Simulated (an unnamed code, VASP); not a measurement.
Al19Si: VASP beside the unnamed code

```xyz
20
Lattice="5.7146 0.0000 0.0000 -2.8573 4.9490 0.0000 0.0000 0.0000 21.3318" Properties=species:S:1:pos:R:3 pbc="T T T"
Al    0.0023    0.0013    5.9507
Al   -1.4286    2.4745    5.9268
Al   -0.0023    4.9503    5.9507
Al    1.4286    2.4718    5.9507
Al    1.4286    0.8248    8.3398
Al   -0.0036    3.2972    8.3279
Al    4.2859    0.8290    8.3279
Al    2.8609    3.2972    8.3279
Al    2.8634    1.6532   10.6950
Al    1.4286    4.1241   10.6783
Al   -0.0061    1.6532   10.6950
Al   -1.4286    4.1171   10.6950
Al   -0.0015   -0.0009   13.0070
Al    1.4286    2.4762   13.0070
Al    2.8588   -0.0009   13.0070
Al   -0.0123    3.2922   15.3512
Al    1.4286    0.8248   15.3605
Al    2.8696    3.2922   15.3512
Al    4.2859    0.8390   15.3512
Si   -1.4286    2.4745   13.0171
```

Alike in both runs: task single point; functional PBE; dispersion D3(BJ); k mesh 9 × 9 × 1; occupations methfessel-paxton of order 1, width 0.1 eV; no spin polarisation.

```csv
,VASP,unnamed code
version,VASP 6.6.1,unnamed code
potentials or method,"VASP PAW PBE potentials, release 64 (Al, Si)","scalar-relativistic, plane waves, PAW"
plane-wave cutoff (eV),400,420
valence electrons in the cell,61,61
```

```tsv
	VASP	unnamed code	unnamed code less VASP
gap on the k mesh at the Fermi level (eV)	none	none	-
rms of the force components (eV/Å)	0.036	0.036	0.0000
```

A gap of «none» marks a metal or a gap that the smearing closes. The unnamed code's warnings: vacuum density over bound, xc potential rough in thin density.

Cost of the runs:

|  | VASP | unnamed code |
| --- | --- | --- |
| wall time | not given | 16 s |
| run on | 1 core | 4 threads |
| processor | Intel Xeon (Emerald Rapids) | AMD EPYC 7R43 (Zen 3) |
| launch command | `mpirun -np 1 vasp_std > vasp.out` | `dft run input.yaml --threads 4 --pin off --max-ram 10240MiB --backend cpu --events-out ev --progress --plain --runs-dir out` |

Each run was timed once on a shared host, so it is rough. A run may also have computed things that aren't shown. The unnamed code was a development build.
